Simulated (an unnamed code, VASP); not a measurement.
Two plane-wave programs on Na4YZnP3O12

```
CELL_PARAMETERS angstrom
4.64955 2.68442 7.54088
-4.64955 2.68442 7.54088
0.00000 -5.36883 7.54088
ATOMIC_POSITIONS crystal
Na 0.88494 0.62138 0.23421
Na 0.62138 0.23421 0.88494
Na 0.23421 0.88494 0.62138
Na 0.38494 0.73421 0.12138
Na 0.73421 0.12138 0.38494
Na 0.12138 0.38494 0.73421
Na 0.49317 0.49317 0.49317
Na 0.99317 0.99317 0.99317
Y 0.65154 0.65154 0.65154
Y 0.15154 0.15154 0.15154
Zn 0.34383 0.34383 0.34383
Zn 0.84383 0.84383 0.84383
P 0.55587 0.95411 0.24560
P 0.95411 0.24560 0.55587
P 0.24560 0.55587 0.95411
P 0.05587 0.74560 0.45411
P 0.74560 0.45411 0.05587
P 0.45411 0.05587 0.74560
O 0.52407 0.11720 0.28014
O 0.11720 0.28014 0.52407
O 0.28014 0.52407 0.11720
O 0.02407 0.78014 0.61720
O 0.78014 0.61720 0.02407
O 0.61720 0.02407 0.78014
O 0.47701 0.89348 0.71691
O 0.89348 0.71691 0.47701
O 0.71691 0.47701 0.89348
O 0.97701 0.21691 0.39348
O 0.21691 0.39348 0.97701
O 0.39348 0.97701 0.21691
O 0.43262 0.22575 0.58353
O 0.22575 0.58353 0.43262
O 0.58353 0.43262 0.22575
O 0.93262 0.08353 0.72575
O 0.08353 0.72575 0.93262
O 0.72575 0.93262 0.08353
O 0.57792 0.78062 0.40608
O 0.78062 0.40608 0.57792
O 0.40608 0.57792 0.78062
O 0.07792 0.90608 0.28062
O 0.90608 0.28062 0.07792
O 0.28062 0.07792 0.90608
```

Alike in both runs: task electric field gradients; functional r2SCAN; k mesh 3 × 3 × 3; occupations fermi-dirac, width 0.02 eV; no spin polarisation.

|  | VASP | unnamed code |
| --- | --- | --- |
| version | VASP 6.6.1 | unnamed code |
| potentials or method | VASP PAW PBE potentials, release 64 (Na_pv, Y_sv, Zn, P, O) | plane-wave PAW, scalar-relativistic |
| plane-wave cutoff (eV) | 520 | 500 |
| valence electrons in the cell | 276 | 292 |

|  | VASP | unnamed code | unnamed code less VASP |
| --- | --- | --- | --- |
| gap on the k mesh at the Fermi level (eV) | 4.51 | 4.51 | -0.003 |
| pressure (GPa) | -5.1 | -4.5 | +0.58 |
| traceless stress, the component that is largest in VASP (GPa) | -0.18 | -0.15 | +0.037 |
| rms of the force components (eV/Å) | 0.227 | 0.184 | -0.0428 |
| size of Vzz on the site where it differs most (V/Å²) | 48.6 | 52.0 | +3.36 |

VASP's potentials were made for PBE, not for r2SCAN. Atom by atom the forces differ by 0.047 eV/Å (rms over components). The functional is the same, so the differences come from potentials, cutoffs and numerics. VASP's potentials hold 276 valence electrons a cell and the unnamed code's 292, so a difference there can come from the potentials and not from the codes.

Time and hardware:

- unnamed code: 218 s of wall time on 1 thread of an Intel Xeon Platinum 8488C (Sapphire Rapids), started by `dft run input.yaml --threads 1 --pin off --max-ram 2560MiB --backend cpu --events-out ev --progress --plain --runs-dir out`.

Each time is that of a single run on a host shared with other jobs, which can slow it. A time includes anything else that the run computed. The unnamed code was a development build.
